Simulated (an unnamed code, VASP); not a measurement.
Two plane-wave programs on BeH2

```xyz
6
Lattice="2.4784 -2.1388 0.0000 2.4784 2.1388 0.0000 -2.0928 0.0000 3.7545" Properties=species:S:1:pos:R:3 pbc="T T T"
Be    0.1928    1.0694    1.8772
Be    1.2392   -1.0694    0.0000
H     2.7488    0.4934    1.2523
H     1.1617    0.4934    0.6249
H     1.7024   -0.4934    3.1296
H     0.1153   -0.4934    2.5021
```

Change from the starting cell: species swapped into the NiP2 type (C2/c, No. 15).

Alike in both runs: task relaxation of cell and atoms; functional PBE; k mesh 4 × 4 × 3; occupations gaussian, width 0.15 eV; no spin polarisation.

```csv
,VASP,unnamed code
version,VASP 6.6.1,unnamed code
potentials or method,"VASP PAW PBE potentials, release 64 (Be, H_h), cutoff 1230 eV","scalar-relativistic, plane waves, PAW"
valence electrons in the cell,8,8
```

The unnamed code gave:

- gap on the k mesh at the Fermi level, each at its own relaxed structure (eV): none
- relaxed volume (Å³/atom): 6.49
- relaxed length of the cell vector where the two differ most in proportion (Å): 3.139

What did VASP give for the same quantities?

gap on the k mesh at the Fermi level, each at its own relaxed structure (eV): none; relaxed volume (Å³/atom): 6.35; relaxed length of the cell vector where the two differ most in proportion (Å): 3.081.

A gap of «none» marks a metal or a gap that the smearing closes.

The k mesh is coarse, so the values compare programs but aren't converged.

How long it took:

|  | VASP | unnamed code |
| --- | --- | --- |
| wall time | not given | 7 s |
| run on | 1 core | 1 thread |
| processor | Intel Xeon Platinum 8259CL (Skylake/Cascade Lake) | Intel Xeon 6975P-C (Granite Rapids) |
| launch command | `mpirun -np 1 vasp_std > vasp.out` | `dft run input.yaml --threads 1 --pin off --max-ram 2560MiB --backend cpu --events-out ev --progress --plain --runs-dir out` |

Each run was timed once on a shared host, so it is rough. The unnamed code's time covers its whole relaxation, of 16 steps. The unnamed code was a development build.
